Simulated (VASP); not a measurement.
Set up this calculation in VASP 6.6.1, as the native input.

| Property | Result |
| --- | --- |
| Task | single point |
| Functional | LDA |
| Potentials or basis | VASP PAW LDA potentials, release 64 (Ta_pv, C) |
| Cutoff | 600 eV |
| k mesh | 10 × 10 × 10 |
| Occupations | fermi-dirac, width 0.05 eV |
| Spin | no spin polarisation |
| Dipole correction | no |
| Further INCAR settings | ALGO = Normal; EDIFF = 1e-06; NBANDS = 14 |

The structure of TaC lies in POSCAR:

```
TaC
1.0
    0.0000000000      2.2522533547      2.2522533547
    2.2522533547      0.0000000000      2.2522533547
    2.2522533547      2.2522533547      0.0000000000
Ta C
1 1
Direct
    0.0000000000      0.0000000000      0.0000000000
    0.5000000000      0.5000000000      0.5000000000
```

The input as run:

INCAR

```
SYSTEM = TaC
PREC = Accurate
ENCUT = 600
EDIFF = 1E-6
ISMEAR = -1
SIGMA = 0.05
LREAL = .False.
LASPH = .True.
NELM = 120
ALGO = Normal
ISIF = 2
LWAVE = .False.
LCHARG = .False.
NBANDS = 14
GGA_COMPAT = .False.
```

KPOINTS

```
Automatic mesh
0
Gamma
  10 10 10
  0 0 0
```

Potentials or basis: VASP PAW LDA potentials, release 64 (Ta_pv, C).

Run with:

```bash
$ cat potpaw_LDA.64/Ta_pv/POTCAR potpaw_LDA.64/C/POTCAR > POTCAR
$ mpirun -np 1 vasp_std > vasp.out
```

Results of the run:

```json
{"Pressure": "-18.0 GPa", "Band gap on the k mesh": "zero (an odd number of electrons rules out a gap without spin polarisation)"}
```

Caveat: the cell stands under tension; spin-orbit coupling is left out, which moves the levels of the heavy elements.

It took 25 s on 1 thread of Intel(R) Xeon(R) Platinum 8375C CPU @ 2.90GHz (Ice Lake), on a shared host, peak memory 0.15 GiB.
